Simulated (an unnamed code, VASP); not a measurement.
# CuO: VASP beside the unnamed code

```
CELL_PARAMETERS angstrom
2.34185 -1.71130 0.00000
2.34185 1.71130 0.00000
-0.85003 0.00000 5.05787
ATOMIC_POSITIONS crystal
Cu 0.50000 0.00000 0.50000
Cu 0.00000 0.50000 0.00000
O 0.41840 0.58160 0.75000
O 0.58160 0.41840 0.25000
```

Alike in both runs: task relaxation of cell and atoms; functional PBEsol; dispersion D4; k mesh 10 × 10 × 5; occupations fermi-dirac, width 0.05 eV; no spin polarisation.

|  | VASP | unnamed code |
| --- | --- | --- |
| version | VASP 6.6.1 | unnamed code |
| potentials or method | VASP PAW PBE potentials, release 64 (Cu, O) | unnamed-code PAW |
| plane-wave cutoff (eV) | 600 | 420 |
| valence electrons in the cell | 34 | 50 |

VASP gave:

| Quantity | Value |
| --- | --- |
| relaxed volume (Å³/atom) | 10.52 |
| relaxed length of the cell vector where the two differ most in proportion (Å) | 5.097 |

Q: Estimate the unnamed code's values.

A: Relaxed volume (Å³/atom): 10.51; relaxed length of the cell vector where the two differ most in proportion (Å): 5.084.

VASP's potentials were made for PBE, not for PBEsol. VASP's potentials hold 34 valence electrons a cell and the unnamed code's 50, so a difference there can come from the potentials and not from the codes.

Noted on the unnamed code's run: the plane-wave basis is chosen anew once the cell has moved, so the energies of steps on either side of that aren't comparable.

Cost of the runs:

|  | VASP | unnamed code |
| --- | --- | --- |
| wall time | not given | 189 s |
| run on | 1 core | 2 threads |
| processor | Intel Xeon Platinum 8559C (Emerald Rapids) | Intel Xeon at 2.5 GHz (Skylake/Cascade Lake) |
| launch command | `mpirun -np 1 vasp_std > vasp.out` | `dft run input.yaml --threads 2 --pin off --max-ram 5632MiB --backend cpu --events-out ev --progress --plain --runs-dir out` |

Each time is that of a single run on a host shared with other jobs, which can slow it. The unnamed code's time covers its whole relaxation, of 24 steps. The unnamed code was a development build.
